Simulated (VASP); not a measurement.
Set up this calculation in VASP 6.6.1, as the native input.

- Task: relaxation of cell and atoms
- Functional: LDA
- Potentials or basis: VASP PAW LDA potentials, release 64 (Se)
- Cutoff: 600 eV
- k mesh: 12 × 12 × 8
- Occupations: gaussian, width 0.01 eV
- Spin: no spin polarisation
- Dipole correction: no
- Further INCAR settings: ALGO = Normal; EDIFF = 1e-07; IBRION = 2; EDIFFG = -0.001; NSW = 80; ISIF = 3

The structure of Se lies in POSCAR:

```
Se
1.0
    3.9486699383      0.0000000000      0.0000000000
   -1.9743349691      3.4196484777      0.0000000000
    0.0000000000      0.0000000000      5.1180211016
Se
3
Direct
    0.2553455648      0.0000000000      0.3333333333
    0.0000000000      0.2553455648      0.6666666667
    0.7446544352      0.7446544352      0.0000000000
```

One way to write it, as run:

INCAR

```
SYSTEM = Se
PREC     = Accurate       ! precision mode
ENCUT    = 600            ! plane-wave cutoff, eV
EDIFF    = 1E-7           ! SCF threshold, eV
ISMEAR   = 0              ! smearing method
SIGMA    = 0.01           ! smearing width, eV
LREAL    = .False.        ! projectors in reciprocal space
LASPH    = .True.         ! aspherical terms in the spheres
NELM     = 60             ! most SCF steps
ALGO     = Normal         ! electronic algorithm
ISIF     = 3              ! what is computed and relaxed
LWAVE    = .False.        ! write WAVECAR
LCHARG   = .False.        ! write CHGCAR
IBRION   = 2              ! ionic algorithm
NSW      = 80             ! ionic steps
EDIFFG   = -0.001         ! ionic threshold
```

KPOINTS

```
regular mesh
0
Gamma
  12 12 8
  0 0 0
```

Potentials or basis: VASP PAW LDA potentials, release 64 (Se).

Command:

```bash
$ cat potpaw_LDA.64/Se/POTCAR > POTCAR
$ mpirun -np 1 vasp_std > vasp.out
```

Results of the run:

```json
{"Relaxed volume": "23.03 Å³/atom", "Relaxed cell": "a = 3.944 Å, b = 3.944 Å, c = 5.127 Å, α = 90.00°, β = 90.00°, γ = 120.00°", "Space group after relaxing (to 0.1 Å)": "P3_121 (No. 152)", "Energy gained by relaxing": "0.1 meV/atom", "Ionic steps": "8", "Pressure after relaxing": "0.0 GPa", "Band gap on the k mesh": "0.26 eV"}
```

It took 5.5 min on 1 thread of Intel Xeon 8481C, on a shared host, peak memory 0.26 GiB.
